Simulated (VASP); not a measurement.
A run of VASP 6.6.1 is set up as follows.

File POSCAR:

```
NiO
1.0
    0.0000000000      2.0504084900      2.0504084900
    2.0504084900      0.0000000000      2.0504084900
    2.0504084900      2.0504084900      0.0000000000
Ni O
1 1
Direct
    0.0000000000      0.0000000000      0.0000000000
    0.5000000000      0.5000000000      0.5000000000
```

Contents of INCAR.step1:

```
SYSTEM = NiO
PREC     = Accurate       ! precision mode
ENCUT    = 660            ! plane-wave cutoff, eV
ISMEAR   = -1             ! smearing method
SIGMA    = 0.1            ! smearing width, eV
LREAL    = .False.        ! projectors in reciprocal space
LASPH    = .True.         ! aspherical terms in the spheres
NELM     = 200            ! most SCF steps
LMAXMIX  = 4              ! l up to which the mixer works
LDAU     = .True.         ! DFT+U
LDAUTYPE = 2            
LDAUL    = 2 -1           ! shell
LDAUU    = 2.8 0          ! U, eV
LDAUJ    = 0 0          
NBANDS   = 15             ! bands
GGA      = PE             ! functional
ALGO     = Normal         ! electronic algorithm
EDIFF    = 1E-5           ! SCF threshold, eV
LWAVE    = .True.         ! write WAVECAR
LCHARG   = .False.        ! write CHGCAR
GGA_COMPAT= .False.
```

File INCAR.step2:

```
SYSTEM = NiO
PREC     = Accurate       ! precision mode
ENCUT    = 660            ! plane-wave cutoff, eV
EDIFF    = 1E-6           ! SCF threshold, eV
ISMEAR   = -1             ! smearing method
SIGMA    = 0.1            ! smearing width, eV
LREAL    = .False.        ! projectors in reciprocal space
LASPH    = .True.         ! aspherical terms in the spheres
NELM     = 200            ! most SCF steps
ALGO     = Normal         ! electronic algorithm
ISIF     = 2              ! what is computed and relaxed
LWAVE    = .False.        ! write WAVECAR
LCHARG   = .False.        ! write CHGCAR
LMAXMIX  = 4              ! l up to which the mixer works
LDAU     = .True.         ! DFT+U
LDAUTYPE = 2            
LDAUL    = 2 -1           ! shell
LDAUU    = 2.8 0          ! U, eV
LDAUJ    = 0 0          
LDAUPRINT= 1            
METAGGA  = R2SCAN         ! meta-GGA
LMIXTAU  = .True.       
NBANDS   = 15             ! bands
ISTART   = 1            
GGA_COMPAT= .False.
```

File KPOINTS:

```
regular mesh
0
Gamma
  10 10 10
  0 0 0
```

Potentials or basis: VASP PAW PBE potentials, release 64 (Ni, O).

Command:

```console
$ cat potpaw_PBE.64/Ni/POTCAR potpaw_PBE.64/O/POTCAR > POTCAR
$ cp INCAR.step1 INCAR
$ mpirun -np 1 vasp_std > vasp.out
$ cp INCAR.step2 INCAR
$ mpirun -np 1 vasp_std > vasp.out
```

Problem. What does it give for the pressure?

Solution. -3.1 GPa.

Problem. Predict the band gap on the k mesh.

Solution. Zero (bands 8 and 9 overlap by 3.12 eV).

Eigenvalues of the final occupation matrices:
```tsv
site	spin	trace	eigenvalues
site 1 d	1	4.24	0.66 0.66 0.97 0.97 0.97
site 1 d	2	4.24	0.66 0.66 0.97 0.97 0.97
```

Caveat: the cell stands under tension; the PAW data sets were made with another functional, which shifts forces and pressure a little; the run has no spin polarisation; U without spin polarisation on a metal has little footing. Spin polarisation is off, so any magnetic state and its effect on volume and gap are missing.

The r2SCAN+U single point behind this (2 atoms in its input) took 38 s of wall time on one MPI rank of Intel Xeon 8481C. The host was shared with other jobs, which can slow a run.
